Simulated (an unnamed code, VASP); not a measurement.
Mo: VASP beside the unnamed code

INCAR

```
PREC     = Accurate       # precision mode
ENCUT    = 520            # plane-wave cutoff, eV
EDIFF    = 1E-7           # SCF threshold, eV
ISMEAR   = -1             # smearing method
SIGMA    = 0.1            # smearing width, eV
LREAL    = F              # projectors in reciprocal space
LASPH    = T              # aspherical terms in the spheres
NELM     = 60             # most SCF steps
ALGO     = Normal         # electronic algorithm
ISIF     = 2              # what is computed and relaxed
LWAVE    = F              # write WAVECAR
LCHARG   = F              # write CHGCAR
GGA      = CA             # functional
NBANDS   = 13             # bands
```

Contents of KPOINTS:

```
regular mesh
0
Gamma
  14 14 14
```

File POSCAR:

```
Mo
1.0
   -1.5565618036      1.5565618036      1.5565618036
    1.5565618036     -1.5565618036      1.5565618036
    1.5565618036      1.5565618036     -1.5565618036
Mo
1
Direct
    0.0000000000      0.0000000000      0.0000000000
```

Input for the unnamed code:

```yaml
crystal:
  lattice:
    - [-1.5565618036, 1.5565618036, 1.5565618036]
    - [1.5565618036, -1.5565618036, 1.5565618036]
    - [1.5565618036, 1.5565618036, -1.5565618036]
  atoms:
    - { symbol: Mo, position: [0.0, 0.0, 0.0] }
hamiltonian:
  xc: lda
  pseudopotentials:
    kind: paw
    paw:
      Mo: "pseudopotentials/Mo.paw"
basis:
  ecutwfc: 420
  fft_grid_basis: typed
kpoints:
  mp_grid: { grid: [14, 14, 14], shift: [0, 0, 0] }
magnetization:
  spin_polarized: false
scf:
  occupations: { method: fermi_dirac, width: 0.1 }
  lower_state_search: "off"
output:
  stress: true
  write_density: true
  write_potential: true
  elf: true
  volumetric_format: npy
```

Alike in both runs: task single point; functional LDA; k mesh 14 × 14 × 14; occupations fermi-dirac, width 0.1 eV; no spin polarisation.

```csv
,VASP,unnamed code
version,VASP 6.6.1,unnamed code
potentials or method,"VASP PAW LDA potentials, release 64 (Mo_sv), cutoff 520 eV","plane waves (420 eV) with PAW, scalar-relativistic"
valence electrons in the cell,14,14
```

The unnamed code gave:

```
pressure (GPa) : 0.0
```

**Question.** What did VASP give for the same quantities?

**Answer.** Pressure (GPa): 1.2.

LDA's correlation is that of Perdew and Zunger in VASP and of Perdew and Wang (1992) in the unnamed code.

How long it took:

|  | VASP | unnamed code |
| --- | --- | --- |
| wall time | not given | 0.97 s |
| run on | 1 core | 2 threads |
| processor | Intel Xeon 8259CL | Arm Neoverse V1 |
| launch command | `mpirun -np 1 vasp_std > vasp.out` | `dft run input.yaml --threads 2 --pin off --max-ram 5120MiB --backend cpu --events-out ev --progress --plain --runs-dir out` |

Each time is that of a single run on a shared host, so it is rough. A time includes anything else that the run computed. The unnamed code was a development build. These times show the scale of the cost.
